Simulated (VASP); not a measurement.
# MgZnTe2 in VASP: settings compared, part 2 of 2

VASP 6.6.1. The steps go on from the part before.

## 4. Single point, PBE

INCAR reads:

```
PREC = Accurate ; ENCUT = 600
EDIFF = 1E-6 ; ISMEAR = 0
SIGMA = 0.1 ; LREAL = False
LASPH = True ; NELM = 120
ALGO = Normal ; ISIF = 2
LWAVE = False ; LCHARG = True
GGA = PE ; LELF = True
LVHAR = True ; NBANDS = 36
GGA_COMPAT = False
```

KPOINTS reads:

```
Automatic mesh
0
Gamma
  4 2 2
```

POSCAR reads:

```
MgZnTe2
1.0
    0.0000000000      4.4757484864      0.0000000000
    0.0000000000      0.0000000000      6.3857977586
    8.9514969728      0.0000000000      0.0000000000
Mg Zn Te
2 2 4
Direct
    0.5000000000      0.5000000000      0.2500000000
    0.5000000000      0.5000000000      0.7500000000
    0.0000000000      1.0000000000      0.0000000000
    0.0000000000      1.0000000000      0.5000000000
    0.0000000000      0.7640148087      0.2500000000
    0.0000000000      0.7640148087      0.7500000000
    0.5000000000      0.2359851913      0.0000000000
    0.5000000000      0.2359851913      0.5000000000
```

Potentials or basis: VASP PAW PBE potentials, release 64 (Mg, Zn, Te).

On the command line:

```
$ cat potpaw_PBE.64/Mg/POTCAR potpaw_PBE.64/Zn/POTCAR potpaw_PBE.64/Te/POTCAR > POTCAR
$ mpirun -np 1 vasp_std > vasp.out
```

OUTCAR:

```text
PREC = Accurate
   ENCUT = 600
   EDIFF = 1E-6
   ISMEAR = 0
   LREAL = False
   LASPH = True
   NELM = 120
   ISIF = 2
   GGA = PE

 ion  position               nearest neighbor table
   1  0.500  0.500  0.250-   5 2.80   7 2.80   8 2.80   5 2.80
   2  0.500  0.500  0.750-   6 2.80   7 2.80   8 2.80   6 2.80
   3  0.000  0.000  0.000-   5 2.70   6 2.70   7 2.70   7 2.70
   4  0.000  0.000  0.500-   5 2.70   6 2.70   8 2.70   8 2.70
   5  0.000  0.764  0.250-   3 2.70   4 2.70   1 2.80   1 2.80
   6  0.000  0.764  0.750-   3 2.70   4 2.70   2 2.80   2 2.80
   7  0.500  0.236  0.000-   3 2.70   3 2.70   1 2.80   2 2.80
   8  0.500  0.236  0.500-   4 2.70   4 2.70   1 2.80   2 2.80

  LATTYP: Found a simple orthorhombic cell.
 ALAT       =     4.4757484864
 B/A-ratio  =     1.4267552741
 C/A-ratio  =     2.0000000000

  Lattice vectors:

 A1 = (   0.0000000000,   4.4757484864,   0.0000000000)
 A2 = (   0.0000000000,   0.0000000000,   6.3857977586)
[... 193 lines left out ...]
 cond. band min:       3.7329330655   @ k =   0.0000   0.0000   0.0000
 fundamental gap:      1.4714183519
 Fermi energy:         2.7498160532

 k-point     1 :       0.0000    0.0000    0.0000
  band No.  band energies     occupation
      1      -8.5454      2.00000
      2      -7.9116      2.00000
      3      -7.8510      2.00000
      4      -7.6341      2.00000
      5      -4.1266      2.00000
      6      -4.1266      2.00000
[... 457 lines left out ...]
     35       8.3462      0.00000
     36       8.3462      0.00000

------------------------ aborting loop because EDIFF is reached ----------------------------------------

  FORCE on cell =-STRESS in cart. coord.  units (eV):
  Direction    XX          YY          ZZ          XY          YZ          ZX
  --------------------------------------------------------------------------------------
  -------------------------------------------------------------------------------------
  Total        0.2241353      0.2241331     -0.1703655      0.0000000      0.0000000      0.0000000
  in kB        1.4036030      1.4035892     -1.0668804      0.0000000      0.0000000      0.0000000
  external PRESSURE =       0.5801040 kB  Pullay stress =       0.0000000 kB

 VOLUME and BASIS-vectors are now :
 -----------------------------------------------------------------------------
  energy-cutoff  :      600.00
  volume of cell :      255.84
      direct lattice vectors                 reciprocal lattice vectors
     0.000000000  4.475748486  0.000000000     0.000000000  0.223426317  0.000000000
     0.000000000  0.000000000  6.385797759     0.000000000  0.000000000  0.156597506
     8.951496973  0.000000000  0.000000000     0.111713158  0.000000000  0.000000000

 POSITION                                       TOTAL-FORCE (eV/Angst)
 -----------------------------------------------------------------------------------
      2.23787      2.23787      3.19290         0.000000     -0.000000      0.000000
      6.71362      2.23787      3.19290         0.000000     -0.000000      0.000000
      0.00000      0.00000      0.00000         0.000000      0.000000     -0.000002
      4.47575      0.00000      0.00000         0.000000      0.000000     -0.000002
      2.23787      0.00000      4.87884        -0.000000      0.000000     -0.008733
      6.71362      0.00000      4.87884        -0.000000      0.000000     -0.008733
      0.00000      2.23787      1.50695         0.000000      0.000000      0.008735
      4.47575      2.23787      1.50695         0.000000      0.000000      0.008735
 -----------------------------------------------------------------------------------
    total drift:                                0.000000      0.000000     -0.000000

  FREE ENERGIE OF THE ION-ELECTRON SYSTEM (eV)
  ---------------------------------------------------
  free  energy   TOTEN  =       -22.9709531091 eV

  energy  without entropy=      -22.9709531091  energy(sigma->0) =      -22.97095311
```

stdout:

```text
POSCAR found type information on POSCAR MgZnTe
 POSCAR found :  3 types and       8 ions
 scaLAPACK will be used
 LDA part: xc-table for (Slater+PW92), standard interpolation
 POSCAR, INCAR and KPOINTS ok, starting setup
 FFT: planning ... GRIDC
 FFT: planning ... GRID_SOFT
 FFT: planning ... GRID
 WAVECAR not read
 entering main loop
```

Run time: 2.6 min. Hardware: 1 thread of Intel Xeon 6975P-C, shared host; peak memory 0.45 GiB.

Results:

- Free energy: -22.9710 eV
- Pressure: 0.1 GPa
- Largest force: 0.009 eV/Å
- Band gap on the k mesh: 1.47 eV

Forces in eV/Å, atoms in the order of the input:
```
Mg   0.000  0.000  0.000
Mg   0.000  0.000  0.000
Zn   0.000  0.000  0.000
Zn   0.000  0.000  0.000
Te   0.000  0.000 -0.009
Te   0.000  0.000 -0.009
Te   0.000  0.000  0.009
Te   0.000  0.000  0.009
```

Stress tensor (GPa, compression positive):
```
 0.14  0.00  0.00
 0.00  0.14  0.00
 0.00  0.00 -0.11
```

Levels at points of the mesh, in eV from the valence-band top:
| k point | band 24 | band 25 | band 26 | band 27 | band 28 | band 29 |
| --- | --- | --- | --- | --- | --- | --- |
| (0.00, 0.00, 0.00) | -0.02 | 0.00 | 0.00 | 1.47 | 2.66 | 3.11 |
| (0.50, 0.00, 0.00) | -1.49 | -0.70 | -0.57 | 2.46 | 2.68 | 2.68 |
| (0.00, 0.50, 0.00) | -0.64 | -0.57 | -0.55 | 1.84 | 2.80 | 3.05 |
| (0.50, 0.50, 0.00) | -0.65 | -0.57 | -0.55 | 1.84 | 3.05 | 4.53 |
| (0.00, 0.00, 0.50) | -0.66 | -0.13 | -0.13 | 2.58 | 2.58 | 3.56 |
| (0.50, 0.00, 0.50) | -1.53 | -1.27 | -1.27 | 3.17 | 3.17 | 3.69 |
| (0.00, 0.50, 0.50) | -0.87 | -0.56 | -0.56 | 2.61 | 2.61 | 3.76 |
| (0.50, 0.50, 0.50) | -1.09 | -1.04 | -1.04 | 3.36 | 3.36 | 4.16 |

Caveat: the k points lie up to 0.49 Å⁻¹ apart; spin-orbit coupling is left out, which moves the levels of the heavy elements. A k mesh can miss the band edges.

## 5. Single point, PBE

INCAR reads:

```
SYSTEM = MgZnTe2
ALGO = Normal ; EDIFF = 1E-6
ENCUT = 600 ; GGA = PE
GGA_COMPAT = .False. ; ISIF = 2
ISMEAR = 0 ; LASPH = .True.
LCHARG = .True. ; LELF = .True.
LREAL = .False. ; LVHAR = .True.
LWAVE = .False. ; NBANDS = 36
NELM = 120 ; PREC = Accurate
SIGMA = 0.1
```

KPOINTS reads:

```
k-points
0
Gamma
  4 2 2
  0 0 0
```

POSCAR reads:

```
MgZnTe2
1.0
    0.0001485748      4.4967065938     -0.0011679159
   -0.0003548158     -0.0019057293      6.3344924944
    8.9914901751      0.0003070508      0.0000981102
Mg Zn Te
2 2 4
Direct
    0.4993876595      0.4998929621      0.2504791275
    0.5003373345      0.5000493698      0.7506805209
    0.0010708577      1.0003652127     -0.0006423161
   -0.0011986887      1.0000217352      0.4993106316
   -0.0005619991      0.7638488035      0.2495343761
    0.0003402095      0.7639183694      0.7495843297
    0.5012797086      0.2359909960      0.0005044672
    0.4993449181      0.2359125511      0.5005488629
```

Potentials or basis: VASP PAW PBE potentials, release 64 (Mg, Zn, Te).

On the command line:

```
$ cat potpaw_PBE.64/Mg/POTCAR potpaw_PBE.64/Zn/POTCAR potpaw_PBE.64/Te/POTCAR > POTCAR
$ mpirun -np 1 vasp_std > vasp.out
```

OUTCAR:

```text
SYSTEM = MgZnTe2
   EDIFF = 1E-6
   ENCUT = 600
   GGA = PE
   ISIF = 2
   ISMEAR = 0
   LASPH = .True.
   LREAL = .False.
   NELM = 120
   PREC = Accurate

 ion  position               nearest neighbor table
   1  0.499  0.500  0.250-   7 2.80   5 2.80   8 2.80   5 2.80
   2  0.500  0.500  0.751-   7 2.80   6 2.80   6 2.80   8 2.80
   3  0.001  0.000  0.999-   7 2.70   7 2.70   6 2.70   5 2.70
   4  0.999  0.000  0.499-   8 2.70   5 2.70   8 2.70   6 2.70
   5  0.999  0.764  0.250-   4 2.70   3 2.70   1 2.80   1 2.80
   6  0.000  0.764  0.750-   3 2.70   4 2.70   2 2.80   2 2.80
   7  0.501  0.236  0.001-   3 2.70   3 2.70   2 2.80   1 2.80
   8  0.499  0.236  0.501-   4 2.70   4 2.70   1 2.80   2 2.80

  LATTYP: Found a triclinic cell.
 ALAT       =     4.4967067479
 B/A-ratio  =     1.4086959960
 C/A-ratio  =     1.9995722837
 COS(alpha) =     0.0000451121
 COS(beta)  =     0.0000671870
 COS(gamma) =     0.0005605783

  Lattice vectors:

 A1 = (  -0.0001485748,  -4.4967065938,   0.0011679159)
[... 180 lines left out ...]
 cond. band min:       3.7089849705   @ k =   0.0000   0.0000   0.0000
 fundamental gap:      1.4529446012
 Fermi energy:         2.7018178763

 k-point     1 :       0.0000    0.0000    0.0000
  band No.  band energies     occupation
      1      -8.5496      2.00000
      2      -7.9209      2.00000
      3      -7.8557      2.00000
      4      -7.6288      2.00000
      5      -4.1364      2.00000
      6      -4.1351      2.00000
[... 457 lines left out ...]
     35       8.3643      0.00000
     36       8.3654      0.00000

------------------------ aborting loop because EDIFF is reached ----------------------------------------

  FORCE on cell =-STRESS in cart. coord.  units (eV):
  Direction    XX          YY          ZZ          XY          YZ          ZX
  --------------------------------------------------------------------------------------
  -------------------------------------------------------------------------------------
  Total        0.0035582      0.0123811      0.0563846     -0.0012901      0.0130569     -0.0035589
  in kB        0.0222588      0.0774520      0.3527222     -0.0080703      0.0816792     -0.0222631
  external PRESSURE =       0.1508110 kB  Pullay stress =       0.0000000 kB

 VOLUME and BASIS-vectors are now :
 -----------------------------------------------------------------------------
  energy-cutoff  :      600.00
  volume of cell :      256.12
      direct lattice vectors                 reciprocal lattice vectors
     0.000148575  4.496706594 -0.001167916    -0.000007595  0.222384996  0.000066904
    -0.000354816 -0.001905729  6.334492494    -0.000001724  0.000041002  0.157865856
     8.991490175  0.000307051  0.000098110     0.111216270 -0.000003673  0.000006228

 POSITION                                       TOTAL-FORCE (eV/Angst)
 -----------------------------------------------------------------------------------
      2.25208      2.24472      3.16601         0.004784     -0.001030      0.002615
      6.74963      2.24915      3.16705        -0.007097     -0.002675      0.000410
      8.98571      0.00512      0.00241         0.006336      0.000351     -0.012759
      4.48970      4.49147     -0.00098         0.007026      0.007864     -0.003598
      2.24356      4.49280      4.83745        -0.000584      0.005179     -0.006230
      6.73961      0.00030      4.83911         0.003802      0.001405     -0.005931
      0.00453      2.25366      1.49430        -0.006982     -0.008216      0.011304
      4.50067      2.24511      1.49385        -0.007285     -0.002879      0.014189
 -----------------------------------------------------------------------------------
    total drift:                                0.001377     -0.000085     -0.000195

  FREE ENERGIE OF THE ION-ELECTRON SYSTEM (eV)
  ---------------------------------------------------
  free  energy   TOTEN  =       -22.9723116512 eV

  energy  without entropy=      -22.9723116512  energy(sigma->0) =      -22.97231165
```

OSZICAR:

```text
N       E                     dE             d eps       ncg     rms          rms(c)
DAV:   1     0.310348551247E+03    0.31035E+03   -0.22235E+04   864   0.144E+03
DAV:   2     0.893156375684E+01   -0.30142E+03   -0.28781E+03   932   0.293E+02
DAV:   3    -0.227900676955E+02   -0.31722E+02   -0.31480E+02  1016   0.969E+01
DAV:   4    -0.237309319389E+02   -0.94086E+00   -0.93916E+00  1032   0.161E+01
DAV:   5    -0.237588560360E+02   -0.27924E-01   -0.27922E-01  1152   0.256E+00    0.691E+00
DAV:   6    -0.230151495199E+02    0.74371E+00   -0.18452E+00  1180   0.208E+01    0.536E+00
DAV:   7    -0.229590753295E+02    0.56074E-01   -0.87997E-01   972   0.485E+00    0.227E+00
DAV:   8    -0.229702288958E+02   -0.11154E-01   -0.26263E-02  1036   0.834E-01    0.901E-01
DAV:   9    -0.229717838814E+02   -0.15550E-02   -0.85505E-03   936   0.667E-01    0.236E-01
DAV:  10    -0.229720259396E+02   -0.24206E-03   -0.19393E-03  1136   0.494E-01    0.899E-02
DAV:  11    -0.229722790216E+02   -0.25308E-03   -0.66733E-04   980   0.244E-01    0.325E-02
DAV:  12    -0.229722951261E+02   -0.16105E-04   -0.61790E-05  1040   0.585E-02    0.166E-02
DAV:  13    -0.229723108400E+02   -0.15714E-04   -0.49204E-05   952   0.525E-02    0.824E-03
DAV:  14    -0.229723116512E+02   -0.81123E-06   -0.50233E-06  1044   0.249E-02
   1 F= -.22972312E+02 E0= -.22972312E+02  d E =-.113809E-10
```

Wall time 2.4 min (1 thread of Intel Xeon 6975P-C, shared host); peak memory 0.44 GiB.

What came out:

```
Free energy            : -22.9723 eV
Pressure               : 0.0 GPa
Largest force          : 0.016 eV/Å
Band gap on the k mesh : 1.45 eV
```

Forces in eV/Å, atoms in the order of the input:
```
Mg   0.005 -0.001  0.003
Mg  -0.007 -0.003  0.000
Zn   0.006  0.000 -0.013
Zn   0.007  0.008 -0.004
Te  -0.001  0.005 -0.006
Te   0.004  0.001 -0.006
Te  -0.007 -0.008  0.011
Te  -0.007 -0.003  0.014
```

Caveat: the k points lie up to 0.50 Å⁻¹ apart; spin-orbit coupling is left out, which moves the levels of the heavy elements. A k mesh can miss the band edges.

## 6. Relaxation of shape and atoms at fixed volume, PBE (volume scaled by 0.88)

INCAR reads:

```
PREC = Accurate ; ENCUT = 600
EDIFF = 1E-7 ; ISMEAR = 0
SIGMA = 0.02 ; LREAL = F
LASPH = T ; NELM = 120
ALGO = Normal ; ISIF = 4
LWAVE = F ; LCHARG = F
GGA = PE ; IBRION = 2
NSW = 50 ; EDIFFG = -0.01
GGA_COMPAT = F ; NELMIN = 4
```

KPOINTS reads:

```
Automatic mesh
0
Gamma
  6 6 4
```

POSCAR reads:

```
MgZnTe2
1.0
    4.2828126283      0.0000000000      0.0000000000
    0.0000000000      4.2828126283      0.0000000000
    0.0000000000      0.0000000000      6.1372106506
Mg Zn Te
1 1 2
Direct
    0.5000000000      0.5000000000      0.5000000000
    0.0000000000      0.0000000000      0.0000000000
    0.5000000000      0.0000000000      0.7635841158
    0.0000000000      0.5000000000      0.2364158842
```

Potentials or basis: VASP PAW PBE potentials, release 64 (Mg, Zn, Te).

On the command line:

```
$ cat potpaw_PBE.64/Mg/POTCAR potpaw_PBE.64/Zn/POTCAR potpaw_PBE.64/Te/POTCAR > POTCAR
$ mpirun -np 1 vasp_std > vasp.out
```

Wall time 78 s (1 thread of Intel Xeon 6975P-C, shared host); peak memory 0.31 GiB.

The run converged. Its results:

| Quantity | Value |
| --- | --- |
| Free energy | -11.2478 eV |
| Energy gained by relaxing | 0.0 meV/atom |
| Ionic steps | 2 |
| Pressure after relaxing | 6.5 GPa |
| Largest force after relaxing | 0.010 eV/Å |
| Band gap on the k mesh | 1.91 eV, direct |

Forces in eV/Å, atoms in the order of the input:
```
Mg   0.000  0.000  0.000
Zn   0.000  0.000  0.000
Te   0.000  0.000 -0.010
Te   0.000  0.000  0.010
```

Final structure:
```
CELL_PARAMETERS angstrom
4.28178 0.00000 0.00000
0.00000 4.28178 0.00000
0.00000 0.00000 6.14017
ATOMIC_POSITIONS crystal
Mg 0.50000 0.50000 0.50000
Zn 0.00000 0.00000 0.00000
Te 0.50000 0.00000 0.76343
Te 0.00000 0.50000 0.23657
```

Levels at points of the mesh, in eV from the valence-band top:
| k point | band 9 | band 10 | band 11 | band 12 | band 13 | band 14 | band 15 | band 16 | band 17 |
| --- | --- | --- | --- | --- | --- | --- | --- | --- | --- |
| (0.00, 0.00, 0.00) | -1.89 | -1.89 | -0.04 | 0.00 | 0.00 | 1.91 | 2.40 | 3.23 | 4.96 |
| (0.50, 0.00, 0.00) | -3.24 | -2.52 | -2.19 | -0.84 | -0.68 | 3.39 | 4.35 | 5.64 | 5.87 |
| (0.50, 0.50, 0.00) | -3.73 | -2.04 | -1.96 | -1.96 | -1.82 | 2.33 | 2.40 | 2.40 | 3.36 |
| (0.00, 0.00, 0.50) | -2.18 | -1.43 | -1.43 | -0.77 | -0.77 | 2.95 | 3.37 | 3.95 | 4.37 |
| (0.50, 0.00, 0.50) | -4.30 | -0.86 | -0.78 | -0.71 | -0.66 | 2.03 | 3.35 | 5.05 | 5.17 |
| (0.50, 0.50, 0.50) | -3.33 | -2.78 | -2.62 | -2.34 | -2.34 | 4.56 | 4.56 | 5.01 | 5.78 |

Caveat: spin-orbit coupling is left out, which moves the levels of the heavy elements. A k mesh can miss the band edges.

## 7. Overview

```tsv
task	level	cell	k mesh	cutoff (eV)	smearing	gap on the mesh (eV)	pressure (GPa)	largest force (eV/Å)
relaxation of cell and atoms	PBE	relaxed from a = 4.146, b = 4.146, c = 5.863 Å, 4 atoms	4 × 4 × 4	600	gaussian 0.1 eV	1.45	0.0	-
single point	r2SCAN	a = 4.476, b = 4.476, c = 6.386 Å, 4 atoms	6 × 6 × 4	660	gaussian 0.02 eV	2.01	-1.1	0.03
single point	PBE	a = 4.476, b = 6.386, c = 8.951 Å, 8 atoms	4 × 2 × 2	600	gaussian 0.1 eV	1.47	0.1	0.01
single point	PBE	a = 4.497, b = 6.334, c = 8.991 Å, 8 atoms	4 × 2 × 2	600	gaussian 0.1 eV	1.45	0.0	0.02
relaxation of shape and atoms at fixed volume	PBE	relaxed from a = 4.283, b = 4.283, c = 6.137 Å, 4 atoms	6 × 6 × 4	600	gaussian 0.02 eV	1.91	6.5	0.01
```

Alike in all rows: potentials or basis VASP PAW PBE potentials, release 64 (Mg, Zn, Te); no spin polarisation.

Caveats: some runs use coarse meshes; spin-orbit coupling is left out, which moves the levels of the heavy elements; the PAW data sets were made with another functional, which shifts forces and pressure a little (some runs).

Absolute energies hang on the potentials; compare differences alone.
